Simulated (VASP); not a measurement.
# BaSi4 (I4/mmm) in VASP: single point with PBE

Aim: the single point of BaSi4 with PBE.

All numbers are computed with VASP 6.6.1; they aren't measurements. Logs are shortened: lines on timing, memory, paths and dates and some standing lists are left out, and cuts for length are marked.

**1. The cell of the first run**

The structure is tetragonal, space group I4/mmm (No. 139). Conventional cell: a = 4.414 Å, b = 4.414 Å, c = 10.463 Å, α = 90.00°, β = 90.00°, γ = 90.00°. Within 3.5 Å of Si (site symmetry -4m2) lie 8 Si at 2.58 to 3.12 Å and 4 Ba at 3.42 Å. Within 3.4 Å of Si (site symmetry 4mm) lie 5 Si at 2.57 to 2.58 Å and 4 Ba at 3.38 Å. Ba (site symmetry 4/mmm) has 18 Si at 3.38 to 3.94 Å and 4 Ba at 4.41 Å within 4.5 Å.

**2. Single point, PBE**

File INCAR:

```
  ALGO = Normal
  EDIFF = 1E-6
  ENCUT = 500
  GGA = PE
  GGA_COMPAT = False
  ISIF = 2
  ISMEAR = -1
  LASPH = True
  LCHARG = False
  LREAL = False
  LWAVE = False
  NBANDS = 21
  NELM = 120
  PREC = Accurate
  SIGMA = 0.1
```

File KPOINTS:

```
k-points
0
Gamma
  8 8 8
```

File POSCAR:

```
BaSi4
1.0
    0.0000000000      4.4138020000      0.0000000000
    4.4138020000      0.0000000000      0.0000000000
    2.2069010000      2.2069010000     -5.2317110000
Si Ba
4 1
Direct
    0.7500000000      0.2500000000      0.5000000000
    0.2500000000      0.7500000000      0.5000000000
    0.3770000000      0.3770000000      0.2460000000
    0.6230000000      0.6230000000      0.7540000000
    0.0000000000      0.0000000000      0.0000000000
```

Potentials or basis: VASP PAW PBE potentials, release 64 (Si, Ba_sv).

Started as:

```console
$ cat potpaw_PBE.64/Si/POTCAR potpaw_PBE.64/Ba_sv/POTCAR > POTCAR
$ mpirun -np 1 vasp_std > vasp.out
```

OUTCAR:

```text
EDIFF = 1E-6
   ENCUT = 500
   GGA = PE
   ISIF = 2
   ISMEAR = -1
   LASPH = True
   LREAL = False
   NELM = 120
   PREC = Accurate

 ion  position               nearest neighbor table
   1  0.750  0.250  0.500-   3 2.58   4 2.58   3 2.58   4 2.58   2 3.12   2 3.12   2 3.12   2 3.12
                             5 3.42   5 3.42   5 3.42   5 3.42
   2  0.250  0.750  0.500-   3 2.58   4 2.58   3 2.58   4 2.58   1 3.12   1 3.12   1 3.12   1 3.12
                             5 3.42   5 3.42   5 3.42   5 3.42
   3  0.377  0.377  0.246-   4 2.57   2 2.58   1 2.58   2 2.58   1 2.58   5 3.38   5 3.38   5 3.38
                             5 3.38   5 3.94
   4  0.623  0.623  0.754-   3 2.57   2 2.58   1 2.58   1 2.58   2 2.58   5 3.38   5 3.38   5 3.38
                             5 3.38   5 3.94
   5  0.000  0.000  0.000-   4 3.38   3 3.38   4 3.38   3 3.38   3 3.38   4 3.38   4 3.38   3 3.38
                             2 3.42   1 3.42   2 3.42   1 3.42   1 3.42   2 3.42   2 3.42   1 3.42

  LATTYP: Found a body centered tetragonal cell.
 ALAT       =     4.4138020000
 C/A-ratio  =     2.3706142686

  Lattice vectors:

 A1 = (  -2.2069010000,   2.2069010000,   5.2317110000)
 A2 = (   2.2069010000,  -2.2069010000,   5.2317110000)
 A3 = (   2.2069010000,   2.2069010000,  -5.2317110000)

Analysis of symmetry for initial positions (statically):
=====================================================================
 Subroutine PRICEL returns:
 Original cell was already a primitive cell.

 Routine SETGRP: Setting up the symmetry group for a
 body centered tetragonal supercell.

 Subroutine GETGRP returns: Found 16 space group operations
 (whereof 16 operations were pure point group operations)
 out of a pool of 16 trial point group operations.

The static configuration has the point symmetry D_4h.

Analysis of symmetry for dynamics (positions and initial velocities):
=====================================================================
 Subroutine PRICEL returns:
 Original cell was already a primitive cell.

 Routine SETGRP: Setting up the symmetry group for a
 body centered tetragonal supercell.

 Subroutine GETGRP returns: Found 16 space group operations
 (whereof 16 operations were pure point group operations)
 out of a pool of 16 trial point group operations.

The dynamic configuration has the point symmetry D_4h.

 Subroutine INISYM returns: Found 16 space group operations
 (whereof 16 operations are pure point group operations),
 and found     1 'primitive' translations

----------------------------------------------------------------------------------------

                                     Primitive cell

  volume of cell :     101.9224

  direct lattice vectors                    reciprocal lattice vectors
     0.000000000  4.413802000  0.000000000     0.000000000  0.226562043  0.095571028
     4.413802000  0.000000000  0.000000000     0.226562043  0.000000000  0.095571028
     2.206901000  2.206901000 -5.231711000     0.000000000  0.000000000 -0.191142057

  length of vectors
     4.413802000  4.413802000  6.091931060     0.245894654  0.245894654  0.191142057

  position of ions in fractional coordinates (direct lattice)
     0.750000000  0.250000000  0.500000000
     0.250000000  0.750000000  0.500000000
     0.377000000  0.377000000  0.246000000
     0.623000000  0.623000000  0.754000000
     0.000000000  0.000000000  0.000000000

  ion indices of the primitive-cell ions
   primitive index   ion index
                 1           1
                 2           2
                 3           3
                 4           4
                 5           5

----------------------------------------------------------------------------------------

 KPOINTS: k-points

Automatic generation of k-mesh.
 Grid dimensions read from file:
 generate k-points for:    8    8    8

 Generating k-lattice:

  Cartesian coordinates                     Fractional coordinates (reciprocal lattice)
     0.000000000  0.028320255  0.011946379     0.125000000  0.000000000  0.000000000
     0.028320255  0.000000000  0.011946379     0.000000000  0.125000000  0.000000000
     0.000000000  0.000000000 -0.023892757     0.000000000  0.000000000  0.125000000

  Length of vectors
     0.030736832  0.030736832  0.023892757

  Shift w.r.t. Gamma in fractional coordinates (k-lattice)
     0.000000000  0.000000000  0.000000000

 Subroutine IBZKPT returns following result:
 ===========================================

 Found     59 irreducible k-points:

 Following reciprocal coordinates:
            Coordinates               Weight
  0.000000  0.000000  0.000000      1.000000
  0.125000  0.000000 -0.000000      8.000000
  0.250000  0.000000 -0.000000      8.000000
  0.375000  0.000000 -0.000000      8.000000
  0.500000  0.000000 -0.000000      4.000000
  0.125000  0.125000 -0.000000      8.000000
[... 16 lines left out ...]
  0.250000  0.000000  0.125000      4.000000
  0.375000  0.000000  0.125000      8.000000
 [... further k-points ...]
   k-points           NKPTS =     59   k-points in BZ     NKDIM =     59   number of bands    NBANDS=     21
   number of dos      NEDOS =    301   number of ions     NIONS =      5
   total plane-waves  NPLWV =  49152
   dimension x,y,z NGX =    32 NGY =   32 NGZ =   48
   dimension x,y,z NGXF=    64 NGYF=   64 NGZF=   96
   ions per type =               4   1
   NGX,Y,Z   is equivalent  to a cutoff of  12.05, 12.05, 13.10 a.u.
   NGXF,Y,Z  is equivalent  to a cutoff of  24.11, 24.11, 26.20 a.u.
 SYSTEM =  unknown system
   PREC   = accura    normal or accurate (medium, high low for compatibility)
   ISTART =      0    job   : 0-new  1-cont  2-samecut
   ICHARG =      2    charge: 1-file 2-atom 10-const
   ISPIN  =      1    spin polarized calculation?
   LNONCOLLINEAR =      F non collinear calculations
   LSORBIT =      F    spin-orbit coupling
   LASPH  =      T    aspherical Exc in radial PAW
   ENCUT  =  500.0 eV  36.75 Ry    6.06 a.u.   8.05  8.05 11.11*2*pi/ulx,y,z
   NELM   =    120;   NELMIN=  2; NELMDL= -5     # of ELM steps
   EDIFF  = 0.1E-05   stopping-criterion for ELM
   LREAL  =      F    real-space projection
   EDIFFG = 0.1E-04   stopping-criterion for IOM
   NSW    =      0    number of steps for IOM
   IBRION =     -1    ionic relax: 0-MD 1-quasi-New 2-CG
   NFREE  =      0    steps in history (QN), initial steepest desc. (CG)
   ISIF   =      2    stress and relaxation
   ISYM   =      2    0-nonsym 1-usesym 2-fastsym
   POTIM  = 0.5000    time-step for ionic-motion
   TEBEG  =    0.0;   TEEND  =   0.0 temperature during run
   PSTRESS=    0.0 pullay stress
   NELECT =      26.0000    total number of electrons
   NUPDOWN=      -1.0000    fix difference up-down
   EMIN   =  10.00;   EMAX   =-10.00  energy-range for DOS
   EFERMI =   0.00;   METHOD = LEGACY
   ISMEAR =    -1;   SIGMA  =   0.10  broadening in eV -4-tet -1-fermi 0-gaus
   EFERMI_NEDOS =   21; number of points for ismear=-14 and -15
   IALGO  =     38    algorithm
   IMIX   =      4    mixing-type and parameters
     AMIX     =   0.40;   BMIX     =  1.00
     AMIX_MAG =   1.60;   BMIX_MAG =  1.00
  volume/ion in A,a.u.               =      20.38       137.56
  Fermi-wavevector in a.u.,A,eV,Ry     =   1.038268  1.962042 14.667086  1.078000
  Thomas-Fermi vector in A             =   2.172744
   LORBIT       =      0    0 simple, 1 ext, 2 COOP (PROOUT), +10 PAW based schemes
   GGA     = PE    functional components
   LHFCALC =     F    Hartree Fock is set to
   AEXX    =    0.0000 exact exchange contribution
   IVDW    =     0    specifies the selected vdW correction
   LEPSILON=     F    determine dielectric tensor
   LRPA    =     F    only Hartree local field effects (RPA)
 non-spin polarized calculation
  energy-cutoff  :      500.00
  volume of cell :      101.92
 maximum number of plane-waves:      2624
   NGX = 17   NGY = 17   NGZ = 23

 number of electron      25.9999999 magnetization

 Free energy of the ion-electron system (eV)
  ---------------------------------------------------
  ext. energy  EPLUGINS =         0.00000000
  ---------------------------------------------------
  free energy    TOTEN  =       -23.61871582 eV

  energy without entropy =      -23.53758616  energy(sigma->0) =      -23.57815099

 E-fermi :   6.8704     XC(G=0): -10.1726

 val. band max:        6.8662351016   @ k =  -0.2500   0.1250   0.0000
 cond. band min:       6.8727259187   @ k =  -0.2500  -0.3750   0.1250
 fundamental gap:      0.0064908171
 Fermi energy:         6.8703578857

 k-point     1 :       0.0000    0.0000    0.0000
  band No.  band energies     occupation
      1     -20.8439      2.00000
      2      -6.3744      2.00000
      3      -6.1179      2.00000
      4      -6.1179      2.00000
      5      -5.2412      2.00000
      6      -0.2914      2.00000
[... 13 lines left out ...]
     20      11.7011      0.00000
     21      11.7420      0.00000

 k-point     2 :       0.1250    0.0000   -0.0000
  band No.  band energies     occupation
      1     -20.8403      2.00000
      2      -6.4105      2.00000
      3      -6.2659      2.00000
      4      -6.1097      2.00000
      5      -4.9655      2.00000
      6      -0.7015      2.00000
[... 13 lines left out ...]
     20      11.3714      0.00000
     21      11.6231      0.00000

 k-point     3 :       0.2500    0.0000   -0.0000
  band No.  band energies     occupation
      1     -20.8318      2.00000
      2      -6.6007      2.00000
      3      -6.3585      2.00000
      4      -6.0898      2.00000
      5      -4.4067      2.00000
      6      -1.5114      2.00000
[... 13 lines left out ...]
     20      11.1078      0.00000
     21      11.1572      0.00000
[... 457 lines left out ...]
 k-point    23 :       0.2500    0.0000    0.1250
  band No.  band energies     occupation
      1     -20.8321      2.00000
      2      -6.5649      2.00000
      3      -6.3363      2.00000
      4      -6.0876      2.00000
      5      -4.5195      2.00000
      6      -1.3963      2.00000
[... 13 lines left out ...]
     20      10.7304      0.00000
     21      11.0667      0.00000

 k-point    24 :       0.3750    0.0000    0.1250
  band No.  band energies     occupation
      1     -20.8235      2.00000
      2      -6.7703      2.00000
      3      -6.3394      2.00000
      4      -6.0673      2.00000
      5      -3.8682      2.00000
      6      -2.2969      2.00000
[... 13 lines left out ...]
     20      11.4905      0.00000
     21      11.7527      0.00000

 [... further k-points ...]
[... 5 lines left out ...]
  --------------------------------------------------------------------------------------
  -------------------------------------------------------------------------------------
  Total        1.2498041      1.2498041      0.9444470      0.0000000     -0.0000000      0.0000000
  in kB       19.6464041     19.6464041     14.8463167      0.0000000     -0.0000000      0.0000000
  external PRESSURE =      18.0463749 kB  Pullay stress =       0.0000000 kB

 VOLUME and BASIS-vectors are now :
 -----------------------------------------------------------------------------
  energy-cutoff  :      500.00
  volume of cell :      101.92
      direct lattice vectors                 reciprocal lattice vectors
     0.000000000  4.413802000  0.000000000     0.000000000  0.226562043  0.095571028
     4.413802000  0.000000000  0.000000000     0.226562043  0.000000000  0.095571028
     2.206901000  2.206901000 -5.231711000     0.000000000  0.000000000 -0.191142057

 POSITION                                       TOTAL-FORCE (eV/Angst)
 -----------------------------------------------------------------------------------
      2.20690      4.41380     -2.61586        -0.000000      0.000000      0.000000
      4.41380      2.20690     -2.61586         0.000000     -0.000000      0.000000
      2.20690      2.20690     -1.28700         0.000000      0.000000     -1.225909
      4.41380      4.41380     -3.94471        -0.000000     -0.000000      1.225909
      0.00000      0.00000      0.00000        -0.000000     -0.000000      0.000000
 -----------------------------------------------------------------------------------
    total drift:                                0.000000     -0.000000     -0.000000

  FREE ENERGIE OF THE ION-ELECTRON SYSTEM (eV)
  ---------------------------------------------------
  free  energy   TOTEN  =       -23.6187158164 eV

  energy  without entropy=      -23.5375861632  energy(sigma->0) =      -23.57815099
```

Wall time 82 s (1 thread of Intel Xeon (Emerald Rapids), shared host); peak memory 0.28 GiB.

What came out:

```
Free energy            : -23.6187 eV
Pressure               : 1.8 GPa
Largest force          : 1.226 eV/Å
Band gap on the k mesh : zero (bands 13 and 14 overlap by 2.75 eV)
```

Forces in eV/Å, atoms in the order of the input:
```
Si   0.000  0.000  0.000
Si   0.000  0.000  0.000
Si   0.000  0.000 -1.226
Si   0.000  0.000  1.226
Ba   0.000  0.000  0.000
```

Levels at points of the mesh, in eV from the Fermi level:
```
           k point  band 9  band 10  band 11  band 12  band 13  band 14  band 15  band 16  band 17  band 18
(0.00, 0.00, 0.00)   -4.66    -4.66    -1.89    -1.50    -1.50    -0.24     1.76     2.32     3.41     3.41
(0.50, 0.00, 0.00)   -3.66    -2.86    -2.67    -2.00    -1.18    -1.05     0.01     3.05     3.26     3.66
(0.50, 0.50, 0.00)   -5.02    -3.74    -3.28    -0.68     1.08     1.21     2.95     3.60     3.92     4.32
(0.00, 0.00, 0.50)   -4.41    -2.47    -1.56    -0.94    -0.89    -0.89    -0.01     1.63     1.87     1.87
```

Caveat: spin-orbit coupling is left out, which moves the levels of the heavy elements; forces of over 1 eV/Å act on the atoms, so gaps and moduli don't describe the material at rest.
